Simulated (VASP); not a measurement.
# Na (P6_3/mmc) in VASP: a series of runs

Na is run at these levels: PBE; tasks: single point.

Program: VASP 6.6.1. These are calculated values, not measurements. Logs are shortened: lines on timing, memory, paths and dates and some standing lists are left out, and cuts for length are marked.

### 1 The cell of the first run

It takes space group P6_3/mmc (No. 194, hexagonal). Conventional cell: a = 3.894 Å, b = 3.894 Å, c = 12.649 Å, α = 90.00°, β = 90.00°, γ = 120.00°. Within 5.1 Å of Na (site symmetry -3m) lie 12 Na at 3.88 to 3.89 Å. Na (site symmetry -6m2) has 12 Na at 3.88 to 3.89 Å within 5.1 Å.

This isn't the form of Na at room conditions, which is bcc.

### 2 Single point, PBE (41.52 Å³/atom)

Contents of INCAR:

```
SYSTEM = Na
PREC = Accurate
ENCUT = 520
EDIFF = 1E-6
ISMEAR = -1
SIGMA = 0.1
LREAL = .False.
LASPH = .True.
NELM = 100
ALGO = Normal
ISIF = 2
LWAVE = .False.
LCHARG = .False.
GGA = PE
NBANDS = 22
```

Contents of KPOINTS:

```
regular mesh
0
Gamma
  11 11 3
  0 0 0
```

Contents of POSCAR:

```
Na
1.0
    3.8936377506      0.0000000000      0.0000000000
   -1.9468188753      3.3719892052      0.0000000000
    0.0000000000      0.0000000000     12.6486337126
Na
4
Direct
    0.0000000000      0.0000000000      1.0000000000
    0.0000000000      0.0000000000      0.5000000000
    0.3333333333      0.6666666667      0.2500000000
    0.6666666667      0.3333333333      0.7500000000
```

Potentials or basis: VASP PAW PBE potentials, release 64 (Na_pv).

The run is started by

```console
> cat potpaw_PBE.64/Na_pv/POTCAR > POTCAR
> mpirun -np 1 vasp_std > vasp.out
```

OUTCAR:

```text
SYSTEM = Na
   PREC = Accurate
   ENCUT = 520
   EDIFF = 1E-6
   ISMEAR = -1
   LREAL = .False.
   LASPH = .True.
   NELM = 100
   ISIF = 2
   GGA = PE

 ion  position               nearest neighbor table
   1  0.000  0.000  0.000-
   2  0.000  0.000  0.500-
   3  0.333  0.667  0.250-
   4  0.667  0.333  0.750-

  LATTYP: Found a hexagonal cell.
 ALAT       =     3.8936377506
 C/A-ratio  =     3.2485389044

  Lattice vectors:

 A1 = (   3.8936377506,   0.0000000000,   0.0000000000)
 A2 = (  -1.9468188753,   3.3719892052,   0.0000000000)
 A3 = (   0.0000000000,   0.0000000000,  12.6486337126)

Analysis of symmetry for initial positions (statically):
=====================================================================
 Subroutine PRICEL returns:
 Original cell was already a primitive cell.

 Routine SETGRP: Setting up the symmetry group for a
 hexagonal supercell.

 Subroutine GETGRP returns: Found 24 space group operations
 (whereof 12 operations were pure point group operations)
 out of a pool of 24 trial point group operations.

The static configuration has the point symmetry D_3d.
 The point group associated with its full space group is D_6h.

Analysis of symmetry for dynamics (positions and initial velocities):
=====================================================================
 Subroutine PRICEL returns:
 Original cell was already a primitive cell.

 Routine SETGRP: Setting up the symmetry group for a
 hexagonal supercell.

 Subroutine GETGRP returns: Found 24 space group operations
 (whereof 12 operations were pure point group operations)
 out of a pool of 24 trial point group operations.

The dynamic configuration has the point symmetry D_3d.
 The point group associated with its full space group is D_6h.

 Subroutine INISYM returns: Found 24 space group operations
 (whereof 12 operations are pure point group operations),
 and found     1 'primitive' translations

----------------------------------------------------------------------------------------

                                     Primitive cell

  volume of cell :     166.0678

  direct lattice vectors                    reciprocal lattice vectors
     3.893637751  0.000000000  0.000000000     0.256829234  0.148280427  0.000000000
    -1.946818875  3.371989205  0.000000000     0.000000000  0.296560854  0.000000000
     0.000000000  0.000000000 12.648633713     0.000000000  0.000000000  0.079059922

  length of vectors
     3.893637751  3.893637751 12.648633713     0.296560854  0.296560854  0.079059922

  position of ions in fractional coordinates (direct lattice)
     0.000000000  0.000000000  0.000000000
     0.000000000  0.000000000  0.500000000
     0.333333333  0.666666667  0.250000000
     0.666666667  0.333333333  0.750000000

  ion indices of the primitive-cell ions
   primitive index   ion index
                 1           1
                 2           2
                 3           3
                 4           4

----------------------------------------------------------------------------------------

 KPOINTS: regular mesh

Automatic generation of k-mesh.
 Grid dimensions read from file:
 generate k-points for:   11   11    3

 Generating k-lattice:

  Cartesian coordinates                     Fractional coordinates (reciprocal lattice)
     0.023348112  0.013480039  0.000000000     0.090909091  0.000000000  0.000000000
     0.000000000  0.026960078  0.000000000     0.000000000  0.090909091  0.000000000
     0.000000000  0.000000000  0.026353307     0.000000000  0.000000000  0.333333333

  Length of vectors
     0.026960078  0.026960078  0.026353307

  Shift w.r.t. Gamma in fractional coordinates (k-lattice)
     0.000000000  0.000000000  0.000000000

 Subroutine IBZKPT returns following result:
 ===========================================

 Found     32 irreducible k-points:

 Following reciprocal coordinates:
            Coordinates               Weight
  0.000000  0.000000  0.000000      1.000000
  0.090909  0.000000  0.000000      6.000000
  0.181818  0.000000  0.000000      6.000000
  0.272727  0.000000  0.000000      6.000000
  0.363636 -0.000000  0.000000      6.000000
  0.454545  0.000000  0.000000      6.000000
[... 16 lines left out ...]
  0.090909  0.090909  0.333333     12.000000
  0.181818  0.090909  0.333333     24.000000
 [... further k-points ...]
   k-points           NKPTS =     32   k-points in BZ     NKDIM =     32   number of bands    NBANDS=     22
   number of dos      NEDOS =    301   number of ions     NIONS =      4
   total plane-waves  NPLWV =  86400
   dimension x,y,z NGX =    30 NGY =   30 NGZ =   96
   dimension x,y,z NGXF=    60 NGYF=   60 NGZF=  192
   ions per type =               4
   NGX,Y,Z   is equivalent  to a cutoff of  12.81, 12.81, 12.62 a.u.
   NGXF,Y,Z  is equivalent  to a cutoff of  25.62, 25.62, 25.24 a.u.
 SYSTEM =  Na
   PREC   = accura    normal or accurate (medium, high low for compatibility)
   ISTART =      0    job   : 0-new  1-cont  2-samecut
   ICHARG =      2    charge: 1-file 2-atom 10-const
   ISPIN  =      1    spin polarized calculation?
   LNONCOLLINEAR =      F non collinear calculations
   LSORBIT =      F    spin-orbit coupling
   LASPH  =      T    aspherical Exc in radial PAW
   ENCUT  =  520.0 eV  38.22 Ry    6.18 a.u.   7.24  7.24 23.52*2*pi/ulx,y,z
   NELM   =    100;   NELMIN=  2; NELMDL= -5     # of ELM steps
   EDIFF  = 0.1E-05   stopping-criterion for ELM
   LREAL  =      F    real-space projection
   EDIFFG = 0.1E-04   stopping-criterion for IOM
   NSW    =      0    number of steps for IOM
   IBRION =     -1    ionic relax: 0-MD 1-quasi-New 2-CG
   NFREE  =      0    steps in history (QN), initial steepest desc. (CG)
   ISIF   =      2    stress and relaxation
   ISYM   =      2    0-nonsym 1-usesym 2-fastsym
   POTIM  = 0.5000    time-step for ionic-motion
   TEBEG  =    0.0;   TEEND  =   0.0 temperature during run
   PSTRESS=    0.0 pullay stress
   NELECT =      28.0000    total number of electrons
   NUPDOWN=      -1.0000    fix difference up-down
   EMIN   =  10.00;   EMAX   =-10.00  energy-range for DOS
   EFERMI =   0.00;   METHOD = LEGACY
   ISMEAR =    -1;   SIGMA  =   0.10  broadening in eV -4-tet -1-fermi 0-gaus
   EFERMI_NEDOS =   21; number of points for ismear=-14 and -15
   IALGO  =     38    algorithm
   IMIX   =      4    mixing-type and parameters
     AMIX     =   0.40;   BMIX     =  1.00
     AMIX_MAG =   1.60;   BMIX_MAG =  1.00
  volume/ion in A,a.u.               =      41.52       280.17
  Fermi-wavevector in a.u.,A,eV,Ry     =   0.904411  1.709089 11.129006  0.817959
  Thomas-Fermi vector in A             =   2.027854
   LORBIT       =      0    0 simple, 1 ext, 2 COOP (PROOUT), +10 PAW based schemes
   GGA     = PE    functional components
   LHFCALC =     F    Hartree Fock is set to
   AEXX    =    0.0000 exact exchange contribution
   IVDW    =     0    specifies the selected vdW correction
   LEPSILON=     F    determine dielectric tensor
   LRPA    =     F    only Hartree local field effects (RPA)
 non-spin polarized calculation
  energy-cutoff  :      520.00
  volume of cell :      166.07
 maximum number of plane-waves:      4505
 NGX is ok and might be reduce to    30

 number of electron      27.9999996 magnetization

 Free energy of the ion-electron system (eV)
  ---------------------------------------------------
  ext. energy  EPLUGINS =         0.00000000
  ---------------------------------------------------
  free energy    TOTEN  =        -5.23082500 eV

  energy without entropy =       -5.15617499  energy(sigma->0) =       -5.19350000

 E-fermi :   0.0336     XC(G=0):  -6.2144

 val. band max:        0.0045515451   @ k =   0.2727   0.1818   0.0000
 cond. band min:       0.0343405722   @ k =   0.1818   0.0000   0.3333
 fundamental gap:      0.0297890271
 Fermi energy:         0.0336353163

 k-point     1 :       0.0000    0.0000    0.0000
  band No.  band energies     occupation
      1     -24.9927      2.00000
      2     -24.9813      2.00000
      3     -24.9807      2.00000
      4     -24.9729      2.00000
      5     -24.9729      2.00000
      6     -24.9713      2.00000
[... 14 lines left out ...]
     21       9.3821      0.00000
     22       9.4882      0.00000

 k-point     2 :       0.0909    0.0000    0.0000
  band No.  band energies     occupation
      1     -24.9920      2.00000
      2     -24.9815      2.00000
      3     -24.9809      2.00000
      4     -24.9742      2.00000
      5     -24.9733      2.00000
      6     -24.9723      2.00000
[... 14 lines left out ...]
     21       8.3323      0.00000
     22       8.3895      0.00000

 k-point     3 :       0.1818    0.0000    0.0000
  band No.  band energies     occupation
      1     -24.9904      2.00000
      2     -24.9825      2.00000
      3     -24.9822      2.00000
      4     -24.9776      2.00000
      5     -24.9751      2.00000
      6     -24.9745      2.00000
[... 14 lines left out ...]
     21       6.5208      0.00000
     22       6.5947      0.00000

 k-point     4 :       0.2727    0.0000    0.0000
  band No.  band energies     occupation
      1     -24.9882      2.00000
      2     -24.9854      2.00000
      3     -24.9848      2.00000
      4     -24.9819      2.00000
      5     -24.9799      2.00000
      6     -24.9760      2.00000
[... 14 lines left out ...]
     21       6.1491      0.00000
     22       6.1848      0.00000

 k-point     5 :       0.3636   -0.0000    0.0000
  band No.  band energies     occupation
      1     -24.9893      2.00000
      2     -24.9892      2.00000
      3     -24.9858      2.00000
      4     -24.9845      2.00000
      5     -24.9841      2.00000
      6     -24.9773      2.00000
[... 417 lines left out ...]
 k-point    22 :       0.4545    0.0000    0.3333
  band No.  band energies     occupation
      1     -24.9912      2.00000
      2     -24.9906      2.00000
      3     -24.9892      2.00000
      4     -24.9883      2.00000
      5     -24.9801      2.00000
      6     -24.9786      2.00000
[... 14 lines left out ...]
     21       4.6884      0.00000
     22       5.6982      0.00000

 k-point    23 :       0.0909    0.0909    0.3333
  band No.  band energies     occupation
      1     -24.9897      2.00000
      2     -24.9864      2.00000
      3     -24.9776      2.00000
      4     -24.9761      2.00000
      5     -24.9751      2.00000
      6     -24.9748      2.00000
[... 14 lines left out ...]
     21       7.0558      0.00000
     22       7.1689      0.00000

 k-point    24 :       0.1818    0.0909    0.3333
  band No.  band energies     occupation
      1     -24.9882      2.00000
      2     -24.9864      2.00000
      3     -24.9813      2.00000
      4     -24.9793      2.00000
      5     -24.9790      2.00000
      6     -24.9774      2.00000
[... 14 lines left out ...]
     21       6.0313      0.00000
     22       6.1669      0.00000

 [... further k-points ...]

------------------------ aborting loop because EDIFF is reached ----------------------------------------

  FORCE on cell =-STRESS in cart. coord.  units (eV):
  Direction    XX          YY          ZZ          XY          YZ          ZX
  --------------------------------------------------------------------------------------
  -------------------------------------------------------------------------------------
  Total       -0.7726283     -0.7726283     -0.6134943      0.0000000      0.0000000      0.0000000
  in kB       -7.4541112     -7.4541112     -5.9188284      0.0000000      0.0000000      0.0000000
  external PRESSURE =      -6.9423503 kB  Pullay stress =       0.0000000 kB

 VOLUME and BASIS-vectors are now :
 -----------------------------------------------------------------------------
  energy-cutoff  :      520.00
  volume of cell :      166.07
      direct lattice vectors                 reciprocal lattice vectors
     3.893637751  0.000000000  0.000000000     0.256829234  0.148280427  0.000000000
    -1.946818875  3.371989205  0.000000000     0.000000000  0.296560854  0.000000000
     0.000000000  0.000000000 12.648633713     0.000000000  0.000000000  0.079059922

 POSITION                                       TOTAL-FORCE (eV/Angst)
 -----------------------------------------------------------------------------------
      0.00000      0.00000      0.00000        -0.000000      0.000000      0.000000
      0.00000      0.00000      6.32432        -0.000000      0.000000      0.000000
     -0.00000      2.24799      3.16216        -0.000000      0.000000     -0.000000
      1.94682      1.12400      9.48648         0.000000     -0.000000      0.000000
 -----------------------------------------------------------------------------------
    total drift:                                0.000000      0.000000      0.000000

  FREE ENERGIE OF THE ION-ELECTRON SYSTEM (eV)
  ---------------------------------------------------
  free  energy   TOTEN  =        -5.2308250012 eV

  energy  without entropy=       -5.1561749927  energy(sigma->0) =       -5.19350000
```

It took 43 s on 1 thread of Intel Xeon 6975P-C (Granite Rapids), shared host; peak memory 0.29 GiB.

What came out:

```yaml
Free_energy: -5.2308 eV
Pressure: -0.7 GPa
Band_gap_on_the_k_mesh: zero (bands 14 and 15 overlap by 3.17 eV)
```

Stress tensor (GPa, compression positive):
```
-0.75  0.00  0.00
 0.00 -0.75  0.00
 0.00  0.00 -0.59
```

### 3 Single point, PBE

This run uses another cell than the first one, of 37.07 Å³/atom.

Contents of INCAR:

```
ALGO     = Normal         # electronic algorithm
EDIFF    = 1E-7           # SCF threshold, eV
ENCUT    = 520            # plane-wave cutoff, eV
GGA      = PE             # functional
ISIF     = 2              # what is computed and relaxed
ISMEAR   = -1             # smearing method
LASPH    = T              # aspherical terms in the spheres
LCHARG   = T              # write CHGCAR
LELF     = T              # ELF
LREAL    = F              # projectors in reciprocal space
LVHAR    = T            
LWAVE    = F              # write WAVECAR
NBANDS   = 22             # bands
NELM     = 100            # most SCF steps
PREC     = Accurate       # precision mode
SIGMA    = 0.1            # smearing width, eV
```

Contents of KPOINTS:

```
k-points
0
Gamma
  13 13 4
```

Contents of POSCAR:

```
Na
1.0
    3.7492943413      0.0000000000      0.0000000000
   -1.8746471706      3.2469841458      0.0000000000
    0.0000000000      0.0000000000     12.1797285317
Na
4
Direct
    0.0000000000      0.0000000000      1.0000000000
    0.0000000000      0.0000000000      0.5000000000
    0.3333333333      0.6666666667      0.2500000000
    0.6666666667      0.3333333333      0.7500000000
```

Potentials or basis: VASP PAW PBE potentials, release 64 (Na_pv).

The run is started by

```console
> cat potpaw_PBE.64/Na_pv/POTCAR > POTCAR
> mpirun -np 1 vasp_std > vasp.out
```

Run time: 70 s. Hardware: 1 thread of Intel Xeon 6975P-C (Granite Rapids), shared host; peak memory 0.33 GiB.

Results (log left out):

```
Free energy            : -5.2738 eV
Pressure               : 0.0 GPa
Band gap on the k mesh : zero (bands 14 and 15 overlap by 3.81 eV)
```

Levels at points of the mesh, in eV from the Fermi level:
```tsv
k point	band 11	band 12	band 13	band 14	band 15	band 16	band 17	band 18
(0.00, 0.00, 0.00)	-24.90	-24.90	-3.29	-2.25	-2.25	0.57	0.98	5.57
(0.00, 0.00, 0.50)	-24.91	-24.91	-3.03	-3.03	-0.98	-0.98	2.98	2.98
```

The gap in the log of VASP goes by the Fermi energy; the results here count the filled bands.